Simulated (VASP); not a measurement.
A run of VASP 6.6.1 is set up as follows.

INCAR

```
SYSTEM = Ni
PREC = Accurate ; ENCUT = 520
EDIFF = 1E-7 ; ISMEAR = -1
SIGMA = 0.1 ; LREAL = .FALSE.
LASPH = .TRUE. ; NELM = 80
ALGO = Normal ; ISIF = 2
LWAVE = .FALSE. ; LCHARG = .TRUE.
GGA = CA ; LELF = .TRUE.
LVHAR = .TRUE. ; NBANDS = 11
```

Contents of KPOINTS:

```
regular mesh
0
G
  16 16 16
  0 0 0
```

Contents of POSCAR:

```
Ni
1.0
    0.0000000000      1.7381221485      1.7381221485
    1.7381221485      0.0000000000      1.7381221485
    1.7381221485      1.7381221485      0.0000000000
Ni
1
Direct
    0.0000000000      0.0000000000      0.0000000000
```

Potentials or basis: VASP PAW LDA potentials, release 64 (Ni).

Launch:

```bash
$ cat potpaw_LDA.64/Ni/POTCAR > POTCAR
$ mpirun -np 1 vasp_std > vasp.out
```

(1) Estimate the band gap on the k mesh.

(2) Predict the pressure.

## Answers

(1) zero (band 5 reaches 9.57 eV, above the bottom of band 6 at 8.56 eV).

(2) -10.8 GPa.

Caveat: the run has no spin polarisation.

Timing: the LDA single point behind this took 14 s on one MPI rank of Intel Xeon Platinum 8259CL (Skylake/Cascade Lake). The host was shared, so the time is rough.
